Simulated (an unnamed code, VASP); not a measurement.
## CO2 in VASP and in the unnamed code

File INCAR:

```
SYSTEM = CO2
  PREC = Accurate
  ENCUT = 520
  EDIFF = 1E-6
  ISMEAR = 0
  SIGMA = 0.05
  LREAL = .FALSE.
  LASPH = .TRUE.
  NELM = 100
  ALGO = Normal
  ISIF = 2
  LWAVE = .FALSE.
  LCHARG = .FALSE.
  GGA = PE
  NBANDS = 44
```

Contents of KPOINTS:

```
regular mesh
0
G
  4 4 4
  0 0 0
```

File POSCAR:

```
CO2
1.0
    6.2554459886      0.0000000000      0.0000000000
    0.0000000000      6.2554459886      0.0000000000
    0.0000000000      0.0000000000      6.4080788707
C O
4 8
Direct
    0.0000000000      0.0000000000      0.0000000000
    0.5000000000      0.0000000000      0.5000000000
    0.5000000000      0.5000000000      0.0000000000
    0.0000000000      0.5000000000      0.5000000000
    0.1114834447      0.1114834447      0.1114834447
    0.3885165553      0.8885165553      0.6114834447
    0.6114834447      0.3885165553      0.8885165553
    0.8885165553      0.6114834447      0.3885165553
    0.8885165553      0.8885165553      0.8885165553
    0.6114834447      0.1114834447      0.3885165553
    0.3885165553      0.6114834447      0.1114834447
    0.1114834447      0.3885165553      0.6114834447
```

Input for the unnamed code:

```yaml
crystal:
  lattice:
    - [6.2554459886, 0.0, 0.0]
    - [0.0, 6.2554459886, 0.0]
    - [0.0, 0.0, 6.4080788707]
  atoms:
    - { symbol: C, position: [0.0, 0.0, 0.0] }
    - { symbol: C, position: [0.5, 0.0, 0.5] }
    - { symbol: C, position: [0.5, 0.5, 0.0] }
    - { symbol: C, position: [0.0, 0.5, 0.5] }
    - { symbol: O, position: [0.1114834447, 0.1114834447, 0.1114834447] }
    - { symbol: O, position: [0.3885165553, 0.8885165553, 0.6114834447] }
    - { symbol: O, position: [0.6114834447, 0.3885165553, 0.8885165553] }
    - { symbol: O, position: [0.8885165553, 0.6114834447, 0.3885165553] }
    - { symbol: O, position: [0.8885165553, 0.8885165553, 0.8885165553] }
    - { symbol: O, position: [0.6114834447, 0.1114834447, 0.3885165553] }
    - { symbol: O, position: [0.3885165553, 0.6114834447, 0.1114834447] }
    - { symbol: O, position: [0.1114834447, 0.3885165553, 0.6114834447] }
basis:
  ecutwfc: 520.0
kpoints:
  mp_grid: { grid: [4, 4, 4] }
hamiltonian:
  xc: pbe
scf:
  occupations: { method: gaussian, width: 0.05 }
output:
  forces: true
  stress: true
  eigenvalues: true
  write_density: true
  write_potential: true
  elf: true
  volumetric_format: npy
```

Alike in both runs: task single point; functional PBE; k mesh 4 × 4 × 4; occupations gaussian, width 0.05 eV; no spin polarisation.

```csv
,VASP,unnamed code
version,VASP 6.6.1,unnamed code
potentials or method,"VASP PAW PBE potentials, release 64 (C, O)","scalar-relativistic, plane waves, PAW"
plane-wave cutoff (eV),520,520
valence electrons in the cell,64,64
```

|  | VASP | unnamed code | unnamed code less VASP |
| --- | --- | --- | --- |
| gap on the k mesh at the Fermi level (eV) | 6.23 | 6.25 | +0.019 |
| least direct gap on the mesh (eV) | 6.23 | 6.25 | +0.019 |
| pressure (GPa) | -8.0 | -8.7 | -0.78 |
| traceless stress, the component that is largest in VASP (GPa) | -0.28 | -0.31 | -0.029 |
| rms of the force components (eV/Å) | 1.736 | 1.952 | +0.2154 |

Atom by atom the forces differ by 0.215 eV/Å (rms over components).

Noted on VASP's run: the standard files for N, O and F lose accuracy on very short bonds.

Time and hardware:

- unnamed code: 6.6 s of wall time on 2 threads of an Intel Xeon 6975P-C (Granite Rapids), started by `dft run input.yaml --threads 2 --pin off --max-ram 4096MiB --backend cpu --events-out ev --progress --plain --runs-dir out`.

Each run was timed once on a shared host, so it is rough. A run may also have computed things that aren't shown. The unnamed code was a development build.
